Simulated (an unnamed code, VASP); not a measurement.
# Ga3As2 in VASP and in the unnamed code

Contents of INCAR:

```
SYSTEM = Ga3As2
  PREC = Accurate
  ENCUT = 600
  EDIFF = 1E-6
  ISMEAR = 0
  SIGMA = 0.1
  LREAL = .FALSE.
  LASPH = .TRUE.
  NELM = 80
  ALGO = Normal
  ISIF = 3
  LWAVE = .FALSE.
  LCHARG = .FALSE.
  GGA = PE
  IBRION = 2
  NSW = 90
  EDIFFG = -0.04
```

KPOINTS

```
regular mesh
0
G
  6 6 4
  0 0 0
```

File POSCAR:

```
Ga3As2
1.0
    4.0906423555      0.0000000000      0.0000000000
   -2.0453211777      3.5426001976      0.0000000000
    0.0000000000      0.0000000000      6.3643750353
Ga As
3 2
Direct
    0.0000000000      0.0000000000      0.0000000000
    0.3333333333      0.6666666667      0.6450000000
    0.6666666667      0.3333333333      0.3550000000
    0.3333333333      0.6666666667      0.2450000000
    0.6666666667      0.3333333333      0.7550000000
```

Input for the unnamed code:

```yaml
crystal:
  lattice:
    - [4.0906423555, 0.0, 0.0]
    - [-2.0453211777, 3.5426001976, 0.0]
    - [0.0, 0.0, 6.3643750353]
  atoms:
    - { symbol: Ga, position: [0.0, 0.0, 0.0] }
    - { symbol: Ga, position: [0.3333333333, 0.6666666667, 0.645] }
    - { symbol: Ga, position: [0.6666666667, 0.3333333333, 0.355] }
    - { symbol: As, position: [0.3333333333, 0.6666666667, 0.245] }
    - { symbol: As, position: [0.6666666667, 0.3333333333, 0.755] }
basis:
  ecutwfc: 420
kpoints:
  mp_grid: { grid: [6, 6, 4] }
hamiltonian:
  xc: pbe
scf:
  occupations: { method: gaussian, width: 0.1 }
  lower_state_search: "off"
output:
  forces: true
  stress: true
  eigenvalues: true
relax:
  adjacent_minimum: "off"
  f_tol: 0.04
  max_steps: 70
  cell: { stress_tol: 0.4 }
```

Alike in both runs: task relaxation of cell and atoms; functional PBE; k mesh 6 × 6 × 4; occupations gaussian, width 0.1 eV; no spin polarisation.

```csv
,VASP,unnamed code
version,VASP 6.6.1,unnamed code
potentials or method,"VASP PAW PBE potentials, release 64 (Ga_d, As), cutoff 600 eV","scalar-relativistic, plane waves, PAW"
valence electrons in the cell,49,69
```

|  | VASP | unnamed code | unnamed code less VASP |
| --- | --- | --- | --- |
| gap on the k mesh at the Fermi level, each at its own relaxed structure (eV) | none | none | - |
| relaxed volume (Å³/atom) | 22.14 | 22.13 | -0.017 |
| relaxed length of the cell vector where the two differ most in proportion (Å) | 6.726 | 6.800 | +0.0744 |

A gap of «none» marks a metal or a gap that the smearing closes. VASP's potentials hold 49 valence electrons a cell and the unnamed code's 69, so a difference there can come from the potentials and not from the codes.

Noted on VASP's run: the volume moved by over 15 %.

Run times:

- unnamed code: 32 s of wall time on 1 thread of an Arm Neoverse V2, started by `dft run input.yaml --threads 1 --pin off --max-ram 2560MiB --backend cpu --events-out ev --progress --plain --runs-dir out`.

Each run was timed once on a shared host, so it is rough. The unnamed code's time covers its whole relaxation, of 5 steps. The unnamed code was a development build.
